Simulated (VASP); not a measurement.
# InSb: single point with PBE+D3(BJ)

InSb, a slab with vacuum:

```
In Sb
1.0
     4.64532    0.00000    0.00000
    -2.32266    4.02297    0.00000
     0.00000    0.00000   19.04912
In Sb
2 2
Direct
  0.33333 0.66667 0.27689
  0.33333 0.66667 0.54329
  0.66667 0.33333 0.23623
  0.66667 0.33333 0.50262
```

This cell differs from its parent crystal: layers slid over each other.

| Quantity | Value |
| --- | --- |
| Program | VASP 6.6.1 |
| Task | single point |
| Functional | PBE |
| Dispersion | D3(BJ) |
| Potentials or basis | VASP PAW PBE potentials, release 64 (In_d, Sb) |
| Cutoff | 400 eV |
| k mesh | 6 × 6 × 1 |
| Occupations | gaussian, width 0.05 eV |
| Spin | no spin polarisation |

| Property | Result |
| --- | --- |
| Largest force | 0.101 eV/Å |
| Band gap on the k mesh | 0.15 eV (least direct gap 0.16 eV) |
| Dispersion energy per atom | -0.181 eV |

Forces on the atoms (eV/Å):
```
In   0.000  0.000  0.079
In   0.000  0.000  0.027
Sb   0.000  0.000 -0.005
Sb   0.000  0.000 -0.101
```

Levels at points of the mesh, in eV from the valence-band top:
```
           k point  band 15  band 16  band 17  band 18  band 19  band 20  band 21  band 22
(0.00, 0.00, 0.00)    -0.59    -0.59    -0.01    -0.01     0.15     0.73     2.22     3.37
(0.50, 0.00, 0.00)    -1.75    -1.21    -1.17    -0.46     0.62     1.25     1.79     2.33
```

It took 3.1 min on 1 thread of Intel Xeon 8259CL (shared host), peak memory 0.34 GiB.

Caveat: the cell differs from its parent crystal (layers slid over each other); spin-orbit coupling is left out, which moves the levels of the heavy elements.
